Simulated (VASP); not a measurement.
# CoSi2 (fluorite type) (Fm-3m) in VASP: relaxation of cell and atoms with PBEsol

Aim: the relaxation of cell and atoms of CoSi2 (fluorite type) with PBEsol.

Program: VASP 6.6.1. These are calculated values, not measurements. Logs are shortened: lines on timing, memory, paths and dates and some standing lists are left out, and cuts for length are marked.

### Step 1. The cell of the first run

The structure is cubic, space group Fm-3m (No. 225). Conventional cell: a = 5.294 Å, b = 5.294 Å, c = 5.294 Å, α = 90.00°, β = 90.00°, γ = 90.00°. Co (site symmetry m-3m) has 8 Si at 2.29 Å within 3.0 Å. Si (site symmetry -43m) has 4 Co at 2.29 Å and 6 Si at 2.65 Å within 3.0 Å.

### Step 2. Relaxation of cell and atoms, PBEsol

The input, INCAR:

```
SYSTEM = CoSi2
ALGO = Normal ; EDIFF = 1E-7
EDIFFG = -0.005 ; ENCUT = 600
GGA = PS ; GGA_COMPAT = .False.
IBRION = 2 ; ISIF = 3
ISMEAR = -1 ; LASPH = .True.
LCHARG = .False. ; LREAL = .False.
LWAVE = .False. ; NELM = 120
NELMIN = 4 ; NSW = 60
PREC = Accurate ; SIGMA = 0.1
```

The input, KPOINTS:

```
k-points
0
Gamma
  11 11 11
  0 0 0
```

The input, POSCAR:

```
CoSi2
1.0
    0.0000000000      2.6470344660      2.6470344660
    2.6470344660      0.0000000000      2.6470344660
    2.6470344660      2.6470344660      0.0000000000
Co Si
1 2
Direct
    0.0000000000      0.0000000000      0.0000000000
    0.2500000000      0.2500000000      0.2500000000
    0.7500000000      0.7500000000      0.7500000000
```

Potentials or basis: VASP PAW PBE potentials, release 64 (Co, Si).

Started as:

```bash
$ cat potpaw_PBE.64/Co/POTCAR potpaw_PBE.64/Si/POTCAR > POTCAR
$ mpirun -np 1 vasp_std > vasp.out
```

OUTCAR:

```text
SYSTEM = CoSi2
   EDIFF = 1E-7
   EDIFFG = -0.005
   ENCUT = 600
   GGA = PS
   IBRION = 2
   ISIF = 3
   ISMEAR = -1
   LASPH = .True.
   LREAL = .False.
   NELM = 120
   NELMIN = 4
   NSW = 60
   PREC = Accurate

 ion  position               nearest neighbor table
   1  0.000  0.000  0.000-   3 2.29   3 2.29   3 2.29   2 2.29   3 2.29   2 2.29   2 2.29   2 2.29

   2  0.250  0.250  0.250-   1 2.29   1 2.29   1 2.29   1 2.29   3 2.65   3 2.65   3 2.65   3 2.65
                             3 2.65   3 2.65
   3  0.750  0.750  0.750-   1 2.29   1 2.29   1 2.29   1 2.29   2 2.65   2 2.65   2 2.65   2 2.65
                             2 2.65   2 2.65

  LATTYP: Found a face centered cubic cell.
 ALAT       =     5.2940689320

  Lattice vectors:

 A1 = (   0.0000000000,   2.6470344660,   2.6470344660)
 A2 = (   2.6470344660,   0.0000000000,   2.6470344660)
 A3 = (   2.6470344660,   2.6470344660,   0.0000000000)

Analysis of symmetry for initial positions (statically):
=====================================================================
 Subroutine PRICEL returns:
 Original cell was already a primitive cell.

 Routine SETGRP: Setting up the symmetry group for a
 face centered cubic supercell.

 Subroutine GETGRP returns: Found 48 space group operations
 (whereof 48 operations were pure point group operations)
 out of a pool of 48 trial point group operations.

The static configuration has the point symmetry O_h .

Analysis of symmetry for dynamics (positions and initial velocities):
=====================================================================
 Subroutine PRICEL returns:
 Original cell was already a primitive cell.

 Routine SETGRP: Setting up the symmetry group for a
 face centered cubic supercell.

 Subroutine GETGRP returns: Found 48 space group operations
 (whereof 48 operations were pure point group operations)
 out of a pool of 48 trial point group operations.

The dynamic configuration has the point symmetry O_h .

 Subroutine INISYM returns: Found 48 space group operations
 (whereof 48 operations are pure point group operations),
 and found     1 'primitive' translations

----------------------------------------------------------------------------------------

                                     Primitive cell

  volume of cell :      37.0944

  direct lattice vectors                    reciprocal lattice vectors
     0.000000000  2.647034466  2.647034466    -0.188890627  0.188890627  0.188890627
     2.647034466  0.000000000  2.647034466     0.188890627 -0.188890627  0.188890627
     2.647034466  2.647034466  0.000000000     0.188890627  0.188890627 -0.188890627

  length of vectors
     3.743472042  3.743472042  3.743472042     0.327168163  0.327168163  0.327168163

  position of ions in fractional coordinates (direct lattice)
     0.000000000  0.000000000  0.000000000
     0.250000000  0.250000000  0.250000000
     0.750000000  0.750000000  0.750000000

  ion indices of the primitive-cell ions
   primitive index   ion index
                 1           1
                 2           2
                 3           3

----------------------------------------------------------------------------------------

 KPOINTS: k-points

Automatic generation of k-mesh.
 Grid dimensions read from file:
 generate k-points for:   11   11   11

 Generating k-lattice:

  Cartesian coordinates                     Fractional coordinates (reciprocal lattice)
    -0.017171875  0.017171875  0.017171875     0.090909091  0.000000000  0.000000000
     0.017171875 -0.017171875  0.017171875     0.000000000  0.090909091  0.000000000
     0.017171875  0.017171875 -0.017171875     0.000000000  0.000000000  0.090909091

  Length of vectors
     0.029742560  0.029742560  0.029742560

  Shift w.r.t. Gamma in fractional coordinates (k-lattice)
     0.000000000  0.000000000  0.000000000

 Subroutine IBZKPT returns following result:
 ===========================================

 Found     56 irreducible k-points:

 Following reciprocal coordinates:
            Coordinates               Weight
  0.000000  0.000000  0.000000      1.000000
  0.090909  0.000000  0.000000      8.000000
  0.181818  0.000000  0.000000      8.000000
  0.272727  0.000000  0.000000      8.000000
  0.363636  0.000000  0.000000      8.000000
  0.454545  0.000000  0.000000      8.000000
[... 16 lines left out ...]
 -0.272727  0.181818  0.000000     24.000000
 -0.181818  0.181818  0.000000     12.000000
 [... further k-points ...]
   k-points           NKPTS =     56   k-points in BZ     NKDIM =     56   number of bands    NBANDS=     12
   number of dos      NEDOS =    301   number of ions     NIONS =      3
   total plane-waves  NPLWV =  27000
   dimension x,y,z NGX =    30 NGY =   30 NGZ =   30
   dimension x,y,z NGXF=    60 NGYF=   60 NGZF=   60
   ions per type =               1   2
   NGX,Y,Z   is equivalent  to a cutoff of  13.32, 13.32, 13.32 a.u.
   NGXF,Y,Z  is equivalent  to a cutoff of  26.65, 26.65, 26.65 a.u.
 SYSTEM =  CoSi2
   PREC   = accura    normal or accurate (medium, high low for compatibility)
   ISTART =      0    job   : 0-new  1-cont  2-samecut
   ICHARG =      2    charge: 1-file 2-atom 10-const
   ISPIN  =      1    spin polarized calculation?
   LNONCOLLINEAR =      F non collinear calculations
   LSORBIT =      F    spin-orbit coupling
   LASPH  =      T    aspherical Exc in radial PAW
   ENCUT  =  600.0 eV  44.10 Ry    6.64 a.u.   7.48  7.48  7.48*2*pi/ulx,y,z
   NELM   =    120;   NELMIN=  4; NELMDL= -5     # of ELM steps
   EDIFF  = 0.1E-06   stopping-criterion for ELM
   LREAL  =      F    real-space projection
   EDIFFG = -.5E-02   stopping-criterion for IOM
   NSW    =     60    number of steps for IOM
   IBRION =      2    ionic relax: 0-MD 1-quasi-New 2-CG
   NFREE  =      1    steps in history (QN), initial steepest desc. (CG)
   ISIF   =      3    stress and relaxation
   ISYM   =      2    0-nonsym 1-usesym 2-fastsym
   POTIM  = 0.5000    time-step for ionic-motion
   TEBEG  =    0.0;   TEEND  =   0.0 temperature during run
   PSTRESS=    0.0 pullay stress
   NELECT =      17.0000    total number of electrons
   NUPDOWN=      -1.0000    fix difference up-down
   EMIN   =  10.00;   EMAX   =-10.00  energy-range for DOS
   EFERMI =   0.00;   METHOD = LEGACY
   ISMEAR =    -1;   SIGMA  =   0.10  broadening in eV -4-tet -1-fermi 0-gaus
   EFERMI_NEDOS =   21; number of points for ismear=-14 and -15
   IALGO  =     38    algorithm
   IMIX   =      4    mixing-type and parameters
     AMIX     =   0.40;   BMIX     =  1.00
     AMIX_MAG =   1.60;   BMIX_MAG =  1.00
  volume/ion in A,a.u.               =      12.36        83.44
  Fermi-wavevector in a.u.,A,eV,Ry     =   1.262181  2.385176 21.675444  1.593100
  Thomas-Fermi vector in A             =   2.395602
   LORBIT       =      0    0 simple, 1 ext, 2 COOP (PROOUT), +10 PAW based schemes
   GGA     = PS    functional components
   LHFCALC =     F    Hartree Fock is set to
   AEXX    =    0.0000 exact exchange contribution
   IVDW    =     0    specifies the selected vdW correction
   LEPSILON=     F    determine dielectric tensor
   LRPA    =     F    only Hartree local field effects (RPA)
 conjugate gradient relaxation of ions
 non-spin polarized calculation
  energy-cutoff  :      600.00
  volume of cell :       37.09
 maximum number of plane-waves:      1258
 NGX is ok and might be reduce to    30
   NGX = 15   NGY = 15   NGZ = 15

--------------------------------------- Ionic step        1  -------------------------------------------

 number of electron      16.9999998 magnetization

 Free energy of the ion-electron system (eV)
  ---------------------------------------------------
  ext. energy  EPLUGINS =         0.00000000
  ---------------------------------------------------
  free energy    TOTEN  =       -20.99683351 eV

  energy without entropy =      -20.96413962  energy(sigma->0) =      -20.98048657

------------------------ aborting loop because EDIFF is reached ----------------------------------------

  FORCE on cell =-STRESS in cart. coord.  units (eV):
  Direction    XX          YY          ZZ          XY          YZ          ZX
  --------------------------------------------------------------------------------------
  -------------------------------------------------------------------------------------
  Total        0.4968365      0.4968365      0.4968365      0.0000000     -0.0000000      0.0000000
  in kB       21.4592892     21.4592892     21.4592892      0.0000000     -0.0000000      0.0000000
  external PRESSURE =      21.4592892 kB  Pullay stress =       0.0000000 kB

 VOLUME and BASIS-vectors are now :
 -----------------------------------------------------------------------------
  energy-cutoff  :      600.00
  volume of cell :       37.09
      direct lattice vectors                 reciprocal lattice vectors
     0.000000000  2.647034466  2.647034466    -0.188890627  0.188890627  0.188890627
     2.647034466  0.000000000  2.647034466     0.188890627 -0.188890627  0.188890627
     2.647034466  2.647034466  0.000000000     0.188890627  0.188890627 -0.188890627
[... 38 lines left out ...]
 POSITION                                       TOTAL-FORCE (eV/Angst)
 -----------------------------------------------------------------------------------
      0.00000      0.00000      0.00000         0.000000     -0.000000      0.000000
      1.33409      1.33409      1.33409        -0.000000     -0.000000     -0.000000
      4.00227      4.00227      4.00227         0.000000      0.000000      0.000000
 -----------------------------------------------------------------------------------
    total drift:                                0.000000     -0.000000     -0.000000

  FREE ENERGIE OF THE ION-ELECTRON SYSTEM (eV)
  ---------------------------------------------------
  free  energy   TOTEN  =       -20.9958666751 eV

  energy  without entropy=      -20.9619769665  energy(sigma->0) =      -20.97892182

--------------------------------------- Ionic step        3  -------------------------------------------

 number of electron      17.0000001 magnetization

 Free energy of the ion-electron system (eV)
  ---------------------------------------------------
  ext. energy  EPLUGINS =         0.00000000
  ---------------------------------------------------
  free energy    TOTEN  =       -20.99960167 eV

  energy without entropy =      -20.96636289  energy(sigma->0) =      -20.98298228

 E-fermi :  10.3279     XC(G=0): -11.9650

 val. band max:       10.3041158052   @ k =  -0.2727   0.2727   0.0000
 cond. band min:      10.3406318327   @ k =   0.3636   0.1818   0.0000
 fundamental gap:      0.0365160274
 Fermi energy:        10.3278544218

 k-point     1 :       0.0000    0.0000    0.0000
  band No.  band energies     occupation
      1      -2.9843      2.00000
      2       6.1303      2.00000
      3       6.1303      2.00000
      4       6.1303      2.00000
      5       8.3338      2.00000
      6       8.3338      2.00000
      7      11.3479      0.00007
      8      13.7537      0.00000
      9      13.7537      0.00000
     10      13.7600      0.00000
     11      13.8431      0.00000
     12      13.8431      0.00000

 k-point     2 :       0.0909    0.0000    0.0000
  band No.  band energies     occupation
      1      -2.8564      2.00000
      2       5.8325      2.00000
      3       6.1757      2.00000
      4       6.1757      2.00000
      5       8.2951      2.00000
      6       8.2951      2.00000
      7      11.3516      0.00007
      8      12.3032      0.00000
      9      12.9704      0.00000
     10      12.9704      0.00000
     11      14.6646      0.00000
     12      14.6646      0.00000
[... 316 lines left out ...]
 k-point    24 :      -0.1818    0.1818    0.0000
  band No.  band energies     occupation
      1      -1.6434      2.00000
      2       4.0933      2.00000
      3       5.7702      2.00000
      4       6.7793      2.00000
      5       7.7056      2.00000
      6       8.4644      2.00000
      7       8.9301      2.00000
      8       9.8861      1.97617
      9      11.7457      0.00000
     10      13.5216      0.00000
     11      13.9024      0.00000
     12      14.1692      0.00000

 [... further k-points ...]
[... 5 lines left out ...]
  --------------------------------------------------------------------------------------
  -------------------------------------------------------------------------------------
  Total       -0.0025894     -0.0025894     -0.0025894     -0.0000000     -0.0000000     -0.0000000
  in kB       -0.1106099     -0.1106099     -0.1106099     -0.0000000     -0.0000000     -0.0000000
  external PRESSURE =      -0.1106099 kB  Pullay stress =       0.0000000 kB

 VOLUME and BASIS-vectors are now :
 -----------------------------------------------------------------------------
  energy-cutoff  :      600.00
  volume of cell :       37.51
      direct lattice vectors                 reciprocal lattice vectors
    -0.000000000  2.656823424  2.656823424    -0.188194667  0.188194667  0.188194667
     2.656823424 -0.000000000  2.656823424     0.188194667 -0.188194667  0.188194667
     2.656823424  2.656823424  0.000000000     0.188194667  0.188194667 -0.188194667

 POSITION                                       TOTAL-FORCE (eV/Angst)
 -----------------------------------------------------------------------------------
      0.00000      0.00000      0.00000        -0.000000      0.000000      0.000000
      1.32841      1.32841      1.32841         0.000000      0.000000     -0.000000
      3.98524      3.98524      3.98524         0.000000     -0.000000     -0.000000
 -----------------------------------------------------------------------------------
    total drift:                                0.000000     -0.000000     -0.000000

  FREE ENERGIE OF THE ION-ELECTRON SYSTEM (eV)
  ---------------------------------------------------
  free  energy   TOTEN  =       -20.9996016667 eV

  energy  without entropy=      -20.9663628859  energy(sigma->0) =      -20.98298228

 reached required accuracy - stopping structural energy minimisation
```

It took 90 s on 1 thread of Intel Xeon 8259CL, shared host; peak memory 0.19 GiB.

What came out:

* Free energy: -20.9996 eV
* Relaxed volume: 12.50 Å³/atom
* Relaxed cell: a = 3.757 Å, b = 3.757 Å, c = 3.757 Å, α = 60.00°, β = 60.00°, γ = 60.00°
* Space group after relaxing (to 0.1 Å): Fm-3m (No. 225)
* Energy gained by relaxing: 0.9 meV/atom
* Ionic steps: 3
* Pressure after relaxing: 0.0 GPa
* Band gap on the k mesh: zero (an odd number of electrons rules out a gap without spin polarisation)

The path:
```csv
step,energy change (eV),largest force (eV/Å),pressure (GPa),volume (Å³)
1,0.0000,0.0000,2.15,37.09
2,0.0010,0.0000,-2.43,37.99
3,-0.0028,0.0000,-0.01,37.51
```

Final structure:
```yaml
crystal:
  lattice:
    - [0.00000, 2.65682, 2.65682]
    - [2.65682, 0.00000, 2.65682]
    - [2.65682, 2.65682, 0.00000]
  atoms:
    - { symbol: Co, position: [0.00000, 0.00000, 0.00000] }
    - { symbol: Si, position: [0.25000, 0.25000, 0.25000] }
    - { symbol: Si, position: [0.75000, 0.75000, 0.75000] }
```

Levels at points of the mesh, in eV from the Fermi level:
| k point | band 5 | band 6 | band 7 | band 8 | band 9 | band 10 | band 11 | band 12 |
| --- | --- | --- | --- | --- | --- | --- | --- | --- |
| (0.00, 0.00, 0.00) | -1.99 | -1.99 | 1.02 | 3.43 | 3.43 | 3.43 | 3.52 | 3.52 |

Caveat: the PAW data sets were made with another functional, which shifts forces and pressure a little; the run has no spin polarisation.
